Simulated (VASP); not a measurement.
Write the native input for VASP 6.6.1 that does the following.

* Task: single point
* Functional: LDA
* Potentials or basis: VASP PAW LDA potentials, release 64 (W_sv, Zn)
* Cutoff: 400 eV
* k mesh: 3 × 3 × 3
* Occupations: methfessel-paxton, width 0.1 eV
* Spin: no spin polarisation
* Dipole correction: no
* Further INCAR settings: ALGO = Normal; EDIFF = 1e-06; NBANDS = 117

The structure of ZnW14 (a cell with a defect) lies in POSCAR:

```
ZnW14
1.0
    6.3684112200      0.0000000000      0.0000000000
    0.0000000000      6.3684112200      0.0000000000
    0.0000000000      0.0000000000      6.3684112200
W Zn
14 1
Direct
   -0.0023906800     -0.0024702900     -0.0011227600
    0.0016485500      0.0015674300      0.4975250800
    0.2474554300      0.2473588900      0.7477077200
    0.0016479400      0.4961564000      0.0029301600
    0.2474498800      0.7462955800      0.2487529100
   -0.0082190900      0.5031284600      0.5044351600
    0.2505445100      0.7439910400      0.7453419900
    0.4962373700      0.0015547300      0.0029286300
    0.7464183300      0.2473500200      0.2487253900
    0.5031606900     -0.0082374400      0.5044221700
    0.7440504800      0.2504741200      0.7453237900
    0.5031675000      0.5030970500     -0.0069160100
    0.7440644600      0.7440129700      0.2518080800
    0.7470037700      0.7469436600      0.7482977600
    0.2734380500      0.2733992500      0.2747759600
```

One way to write it, as run:

INCAR

```
SYSTEM = ZnW14
PREC = Accurate ; ENCUT = 400
EDIFF = 1E-6 ; ISMEAR = 1
SIGMA = 0.1 ; LREAL = .FALSE.
LASPH = .TRUE. ; NELM = 120
ALGO = Normal ; ISIF = 2
LWAVE = .FALSE. ; LCHARG = .TRUE.
LELF = .TRUE. ; LVHAR = .TRUE.
NBANDS = 117 ; GGA_COMPAT = .FALSE.
```

KPOINTS

```
regular mesh
0
G
  3 3 3
  0 0 0
```

Potentials or basis: VASP PAW LDA potentials, release 64 (W_sv, Zn).

Command:

```console
$ cat potpaw_LDA.64/W_sv/POTCAR potpaw_LDA.64/Zn/POTCAR > POTCAR
$ mpirun -np 1 vasp_std > vasp.out
```

It gave:

```yaml
Pressure: -18.3 GPa
Largest_force: 0.258 eV/Å
Band_gap_on_the_k_mesh: zero (bands 104 and 105 overlap by 0.82 eV)
```

Caveat: spin-orbit coupling is left out, which moves the levels of the heavy elements.

Wall time 10 min on 1 thread of Intel Xeon 8259CL, with other jobs on the host, peak memory 0.33 GiB.
